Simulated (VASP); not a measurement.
# Sn (Fm-3m) in VASP: relaxation of cell and atoms with PBEsol

Aim: the relaxation of cell and atoms of Sn with PBEsol.

All numbers are computed with VASP 6.6.1; they aren't measurements. Logs are shortened: lines on timing, memory, paths and dates and some standing lists are left out, and cuts for length are marked.

## Step 1: The cell of the first run

It takes space group Fm-3m (No. 225, cubic). The conventional cell has a = 4.723 Å, b = 4.723 Å, c = 4.723 Å, α = 90.00°, β = 90.00°, γ = 90.00°. Sn (site symmetry m-3m) has 12 Sn at 3.34 Å within 4.4 Å.

This isn't the form of Sn at room conditions, which is tetragonal (white tin).

## Step 2: Relaxation of cell and atoms, PBEsol

File INCAR:

```
PREC     = Accurate       # precision mode
ENCUT    = 600            # plane-wave cutoff, eV
EDIFF    = 1E-6           # SCF threshold, eV
ISMEAR   = 0              # smearing method
SIGMA    = 0.1            # smearing width, eV
LREAL    = False          # projectors in reciprocal space
LASPH    = True           # aspherical terms in the spheres
NELM     = 60             # most SCF steps
ALGO     = Normal         # electronic algorithm
ISIF     = 3              # what is computed and relaxed
LWAVE    = False          # write WAVECAR
LCHARG   = False          # write CHGCAR
GGA      = PS             # functional
IBRION   = 2              # ionic algorithm
NSW      = 80             # ionic steps
EDIFFG   = -0.01          # ionic threshold
```

File KPOINTS:

```
Automatic mesh
0
Gamma
  16 16 16
```

File POSCAR:

```
Sn
1.0
    0.0000000000      2.3613433527      2.3613433527
    2.3613433527      0.0000000000      2.3613433527
    2.3613433527      2.3613433527      0.0000000000
Sn
1
Direct
    0.0000000000      0.0000000000      0.0000000000
```

Potentials or basis: VASP PAW PBE potentials, release 64 (Sn_d).

Started as:

```sh
cat potpaw_PBE.64/Sn_d/POTCAR > POTCAR
mpirun -np 1 vasp_std > vasp.out
```

OUTCAR:

```text
PREC = Accurate
   ENCUT = 600
   EDIFF = 1E-6
   ISMEAR = 0
   LREAL = False
   LASPH = True
   NELM = 60
   ISIF = 3
   GGA = PS
   IBRION = 2
   NSW = 80
   EDIFFG = -0.01

 ion  position               nearest neighbor table
   1  0.000  0.000  0.000-

  LATTYP: Found a face centered cubic cell.
 ALAT       =     4.7226867054

  Lattice vectors:

 A1 = (   0.0000000000,   2.3613433527,   2.3613433527)
 A2 = (   2.3613433527,   0.0000000000,   2.3613433527)
 A3 = (   2.3613433527,   2.3613433527,   0.0000000000)

Analysis of symmetry for initial positions (statically):
=====================================================================
 Subroutine PRICEL returns:
 Original cell was already a primitive cell.

 Routine SETGRP: Setting up the symmetry group for a
 face centered cubic supercell.

 Subroutine GETGRP returns: Found 48 space group operations
 (whereof 48 operations were pure point group operations)
 out of a pool of 48 trial point group operations.

The static configuration has the point symmetry O_h .

Analysis of symmetry for dynamics (positions and initial velocities):
=====================================================================
 Subroutine PRICEL returns:
 Original cell was already a primitive cell.

 Routine SETGRP: Setting up the symmetry group for a
 face centered cubic supercell.

 Subroutine GETGRP returns: Found 48 space group operations
 (whereof 48 operations were pure point group operations)
 out of a pool of 48 trial point group operations.

The dynamic configuration has the point symmetry O_h .

 Subroutine INISYM returns: Found 48 space group operations
 (whereof 48 operations are pure point group operations),
 and found     1 'primitive' translations

----------------------------------------------------------------------------------------

                                     Primitive cell

  volume of cell :      26.3334

  direct lattice vectors                    reciprocal lattice vectors
     0.000000000  2.361343353  2.361343353    -0.211743879  0.211743879  0.211743879
     2.361343353  0.000000000  2.361343353     0.211743879 -0.211743879  0.211743879
     2.361343353  2.361343353  0.000000000     0.211743879  0.211743879 -0.211743879

  length of vectors
     3.339443795  3.339443795  3.339443795     0.366751156  0.366751156  0.366751156

  position of ions in fractional coordinates (direct lattice)
     0.000000000  0.000000000  0.000000000

  ion indices of the primitive-cell ions
   primitive index   ion index
                 1           1

----------------------------------------------------------------------------------------

 KPOINTS: Automatic mesh

Automatic generation of k-mesh.
 Grid dimensions read from file:
 generate k-points for:   16   16   16

 Generating k-lattice:

  Cartesian coordinates                     Fractional coordinates (reciprocal lattice)
    -0.013233992  0.013233992  0.013233992     0.062500000  0.000000000  0.000000000
     0.013233992 -0.013233992  0.013233992     0.000000000  0.062500000  0.000000000
     0.013233992  0.013233992 -0.013233992     0.000000000  0.000000000  0.062500000

  Length of vectors
     0.022921947  0.022921947  0.022921947

  Shift w.r.t. Gamma in fractional coordinates (k-lattice)
     0.000000000  0.000000000  0.000000000

 Subroutine IBZKPT returns following result:
 ===========================================

 Found    145 irreducible k-points:

 Following reciprocal coordinates:
            Coordinates               Weight
  0.000000  0.000000  0.000000      1.000000
  0.062500  0.000000  0.000000      8.000000
  0.125000  0.000000  0.000000      8.000000
  0.187500  0.000000  0.000000      8.000000
  0.250000  0.000000  0.000000      8.000000
  0.312500  0.000000  0.000000      8.000000
[... 16 lines left out ...]
 -0.125000  0.062500  0.000000     24.000000
 -0.062500  0.062500  0.000000     12.000000
 [... further k-points ...]
   k-points           NKPTS =    145   k-points in BZ     NKDIM =    145   number of bands    NBANDS=     11
   number of dos      NEDOS =    301   number of ions     NIONS =      1
   total plane-waves  NPLWV =  21952
   dimension x,y,z NGX =    28 NGY =   28 NGZ =   28
   dimension x,y,z NGXF=    56 NGYF=   56 NGZF=   56
   ions per type =               1
   NGX,Y,Z   is equivalent  to a cutoff of  13.94, 13.94, 13.94 a.u.
   NGXF,Y,Z  is equivalent  to a cutoff of  27.88, 27.88, 27.88 a.u.
 SYSTEM =  unknown system
   PREC   = accura    normal or accurate (medium, high low for compatibility)
   ISTART =      0    job   : 0-new  1-cont  2-samecut
   ICHARG =      2    charge: 1-file 2-atom 10-const
   ISPIN  =      1    spin polarized calculation?
   LNONCOLLINEAR =      F non collinear calculations
   LSORBIT =      F    spin-orbit coupling
   LASPH  =      T    aspherical Exc in radial PAW
   ENCUT  =  600.0 eV  44.10 Ry    6.64 a.u.   6.67  6.67  6.67*2*pi/ulx,y,z
   NELM   =     60;   NELMIN=  2; NELMDL= -5     # of ELM steps
   EDIFF  = 0.1E-05   stopping-criterion for ELM
   LREAL  =      F    real-space projection
   EDIFFG = -.1E-01   stopping-criterion for IOM
   NSW    =     80    number of steps for IOM
   IBRION =      2    ionic relax: 0-MD 1-quasi-New 2-CG
   NFREE  =      1    steps in history (QN), initial steepest desc. (CG)
   ISIF   =      3    stress and relaxation
   ISYM   =      2    0-nonsym 1-usesym 2-fastsym
   POTIM  = 0.5000    time-step for ionic-motion
   TEBEG  =    0.0;   TEEND  =   0.0 temperature during run
   PSTRESS=    0.0 pullay stress
   NELECT =      14.0000    total number of electrons
   NUPDOWN=      -1.0000    fix difference up-down
   EMIN   =  10.00;   EMAX   =-10.00  energy-range for DOS
   EFERMI =   0.00;   METHOD = LEGACY
   ISMEAR =     0;   SIGMA  =   0.10  broadening in eV -4-tet -1-fermi 0-gaus
   EFERMI_NEDOS =   21; number of points for ismear=-14 and -15
   IALGO  =     38    algorithm
   IMIX   =      4    mixing-type and parameters
     AMIX     =   0.40;   BMIX     =  1.00
     AMIX_MAG =   1.60;   BMIX_MAG =  1.00
  volume/ion in A,a.u.               =      26.33       177.71
  Fermi-wavevector in a.u.,A,eV,Ry     =   1.326218  2.506189 23.930677  1.758855
  Thomas-Fermi vector in A             =   2.455621
   LORBIT       =      0    0 simple, 1 ext, 2 COOP (PROOUT), +10 PAW based schemes
   GGA     = PS    functional components
   LHFCALC =     F    Hartree Fock is set to
   AEXX    =    0.0000 exact exchange contribution
   IVDW    =     0    specifies the selected vdW correction
   LEPSILON=     F    determine dielectric tensor
   LRPA    =     F    only Hartree local field effects (RPA)
 conjugate gradient relaxation of ions
 non-spin polarized calculation
 Gauss-broadening in eV      SIGMA  =   0.10
  energy-cutoff  :      600.00
  volume of cell :       26.33
 maximum number of plane-waves:       903
   NGX = 13   NGY = 13   NGZ = 13

--------------------------------------- Ionic step        1  -------------------------------------------

 number of electron      14.0000001 magnetization

 Free energy of the ion-electron system (eV)
  ---------------------------------------------------
  ext. energy  EPLUGINS =         0.00000000
  ---------------------------------------------------
  free energy    TOTEN  =        -4.23520885 eV

  energy without entropy =       -4.23176468  energy(sigma->0) =       -4.23348677

------------------------ aborting loop because EDIFF is reached ----------------------------------------

  FORCE on cell =-STRESS in cart. coord.  units (eV):
  Direction    XX          YY          ZZ          XY          YZ          ZX
  --------------------------------------------------------------------------------------
  -------------------------------------------------------------------------------------
  Total        0.0675022      0.0675022      0.0675022     -0.0000000      0.0000000     -0.0000000
  in kB        4.1069672      4.1069672      4.1069672     -0.0000000      0.0000000     -0.0000000
  external PRESSURE =       4.1069672 kB  Pullay stress =       0.0000000 kB

 VOLUME and BASIS-vectors are now :
 -----------------------------------------------------------------------------
  energy-cutoff  :      600.00
  volume of cell :       26.33
      direct lattice vectors                 reciprocal lattice vectors
     0.000000000  2.361343353  2.361343353    -0.211743879  0.211743879  0.211743879
     2.361343353  0.000000000  2.361343353     0.211743879 -0.211743879  0.211743879
     2.361343353  2.361343353  0.000000000     0.211743879  0.211743879 -0.211743879
[... 36 lines left out ...]
 POSITION                                       TOTAL-FORCE (eV/Angst)
 -----------------------------------------------------------------------------------
      2.36903      4.73807      2.36903         0.000000      0.000000     -0.000000
 -----------------------------------------------------------------------------------
    total drift:                                0.000000      0.000000      0.000000

  FREE ENERGIE OF THE ION-ELECTRON SYSTEM (eV)
  ---------------------------------------------------
  free  energy   TOTEN  =        -4.2353899214 eV

  energy  without entropy=       -4.2319275397  energy(sigma->0) =       -4.23365873

--------------------------------------- Ionic step        3  -------------------------------------------

 number of electron      14.0000002 magnetization

 Free energy of the ion-electron system (eV)
  ---------------------------------------------------
  ext. energy  EPLUGINS =         0.00000000
  ---------------------------------------------------
  free energy    TOTEN  =        -4.23542966 eV

  energy without entropy =       -4.23197447  energy(sigma->0) =       -4.23370206

 E-fermi :   8.3226     XC(G=0): -10.6190

 val. band max:        8.3096574292   @ k =  -0.3750   0.2500   0.0000
 cond. band min:       8.3244423038   @ k =  -0.2500   0.2500   0.0000
 fundamental gap:      0.0147848747
 Fermi energy:         8.3225586506

 k-point     1 :       0.0000    0.0000    0.0000
  band No.  band energies     occupation
      1     -13.1741      2.00000
      2     -13.1741      2.00000
      3     -13.1741      2.00000
      4     -13.0889      2.00000
      5     -13.0889      2.00000
      6      -3.0503      2.00000
      7      16.1767      0.00000
      8      16.1767      0.00000
      9      16.1767      0.00000
     10      18.9322      0.00000
     11      20.2910      0.00000

 k-point     2 :       0.0625    0.0000    0.0000
  band No.  band energies     occupation
      1     -13.1738      2.00000
      2     -13.1705      2.00000
      3     -13.1705      2.00000
      4     -13.0891      2.00000
      5     -13.0891      2.00000
      6      -2.9681      2.00000
      7      15.2358      0.00000
      8      16.0409      0.00000
      9      16.0409      0.00000
     10      18.5138      0.00000
     11      20.5246      0.00000
[... 295 lines left out ...]
 k-point    24 :      -0.0625    0.0625    0.0000
  band No.  band energies     occupation
      1     -13.1751      2.00000
      2     -13.1662      2.00000
      3     -13.1620      2.00000
      4     -13.0927      2.00000
      5     -13.0854      2.00000
      6      -2.8311      2.00000
      7      14.4936      0.00000
      8      14.9360      0.00000
      9      16.2591      0.00000
     10      18.4185      0.00000
     11      20.4319      0.00000

 [... further k-points ...]

------------------------ aborting loop because EDIFF is reached ----------------------------------------

  FORCE on cell =-STRESS in cart. coord.  units (eV):
  Direction    XX          YY          ZZ          XY          YZ          ZX
  --------------------------------------------------------------------------------------
  -------------------------------------------------------------------------------------
  Total        0.0082984      0.0082984      0.0082984     -0.0000000     -0.0000000      0.0000000
  in kB        0.5014960      0.5014960      0.5014960     -0.0000000     -0.0000000      0.0000000
  external PRESSURE =       0.5014960 kB  Pullay stress =       0.0000000 kB

 VOLUME and BASIS-vectors are now :
 -----------------------------------------------------------------------------
  energy-cutoff  :      600.00
  volume of cell :       26.51
      direct lattice vectors                 reciprocal lattice vectors
    -0.000000000  2.366655190  2.366655190    -0.211268630  0.211268630  0.211268630
     2.366655190 -0.000000000  2.366655190     0.211268630 -0.211268630  0.211268630
     2.366655190  2.366655190 -0.000000000     0.211268630  0.211268630 -0.211268630

 POSITION                                       TOTAL-FORCE (eV/Angst)
 -----------------------------------------------------------------------------------
      0.00000     -0.00000      0.00000        -0.000000      0.000000      0.000000
 -----------------------------------------------------------------------------------
    total drift:                                0.000000      0.000000     -0.000000

  FREE ENERGIE OF THE ION-ELECTRON SYSTEM (eV)
  ---------------------------------------------------
  free  energy   TOTEN  =        -4.2354296616 eV

  energy  without entropy=       -4.2319744678  energy(sigma->0) =       -4.23370206

 reached required accuracy - stopping structural energy minimisation
```

Run time: 33 s. Hardware: 1 thread of Intel Xeon 6975P-C (Granite Rapids), shared host; peak memory 0.2 GiB.

What came out:

| Item | Value |
| --- | --- |
| Free energy | -4.2354 eV |
| Relaxed volume | 26.51 Å³/atom |
| Relaxed cell | a = 3.347 Å, b = 3.347 Å, c = 3.347 Å, α = 60.00°, β = 60.00°, γ = 60.00° |
| Space group after relaxing (to 0.1 Å) | Fm-3m (No. 225) |
| Energy gained by relaxing | 0.2 meV/atom |
| Ionic steps | 3 |
| Pressure after relaxing | 0.1 GPa |
| Band gap on the k mesh | zero (bands 7 and 8 overlap by 9.92 eV) |

The path:
```tsv
step	energy change (eV)	largest force (eV/Å)	pressure (GPa)	volume (Å³)
1	0.0000	0.0000	0.41	26.33
2	-0.0002	0.0000	-0.17	26.59
3	-0.0002	0.0000	0.05	26.51
```

Final structure:
```yaml
crystal:
  lattice:
    - [0.00000, 2.36666, 2.36666]
    - [2.36666, 0.00000, 2.36666]
    - [2.36666, 2.36666, 0.00000]
  atoms:
    - { symbol: Sn, position: [0.00000, 0.00000, 0.00000] }
```

Levels at points of the mesh, in eV from the Fermi level:
```tsv
k point	band 5	band 6	band 7	band 8	band 9	band 10
(0.00, 0.00, 0.00)	-21.41	-11.37	7.85	7.85	7.85	10.61
(0.50, 0.00, 0.00)	-21.33	-6.89	-4.82	5.88	5.88	9.97
(0.50, 0.50, 0.00)	-21.31	-4.91	-3.78	2.04	2.04	5.42
```

Caveat: the PAW data sets were made with another functional, which shifts forces and pressure a little; spin-orbit coupling is left out, which moves the levels of the heavy elements. Zero-point motion and thermal expansion aren't in these numbers.
